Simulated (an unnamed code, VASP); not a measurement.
## Mg3BeS in VASP and in the unnamed code

```
Mg Be S
1.0
     4.14971    0.00000    0.00000
    -2.07485    3.59375    0.00000
     0.00000    0.00000    4.98048
Mg Be S
3 1 1
Cartesian
  2.0749 1.1979 1.2397
  2.0749 1.1979 3.7407
  0.0000 0.0000 0.0000
  0.0000 2.3958 0.0000
  0.0000 0.0000 2.4902
```

Change from the starting cell: species swapped into the GaFe3As type (P-6m2, No. 187).

Alike in both runs: task relaxation of cell and atoms; functional PBE; k mesh 6 × 6 × 4; occupations gaussian, width 0.1 eV; no spin polarisation.

|  | VASP | unnamed code |
| --- | --- | --- |
| version | VASP 6.6.1 | unnamed code |
| potentials or method | VASP PAW PBE potentials, release 64 (Mg, Be, S), cutoff 600 eV | scalar-relativistic, plane waves, PAW |
| valence electrons in the cell | 14 | 38 |

```tsv
	VASP	unnamed code	unnamed code less VASP
gap on the k mesh at the Fermi level, each at its own relaxed structure (eV)	none	none	-
relaxed volume (Å³/atom)	19.50	19.52	+0.020
relaxed length of the cell vector where the two differ most in proportion (Å)	7.113	7.079	-0.0335
```

A gap of «none» marks a metal or a gap that the smearing closes. VASP's potentials hold 14 valence electrons a cell and the unnamed code's 38, so a difference there can come from the potentials and not from the codes.

Noted on VASP's run: the volume moved by over 15 %.

Run times:

- unnamed code: 128 s of wall time on 1 thread of an Intel Xeon at 2.5 GHz (Skylake/Cascade Lake), started by `dft run input.yaml --threads 1 --pin off --max-ram 2560MiB --backend cpu --events-out ev --progress --plain --runs-dir out`.

Each run was timed once on a shared host, so it is rough. The unnamed code's time covers its whole relaxation, of 16 steps. The unnamed code was a development build. These times show the scale of the cost.
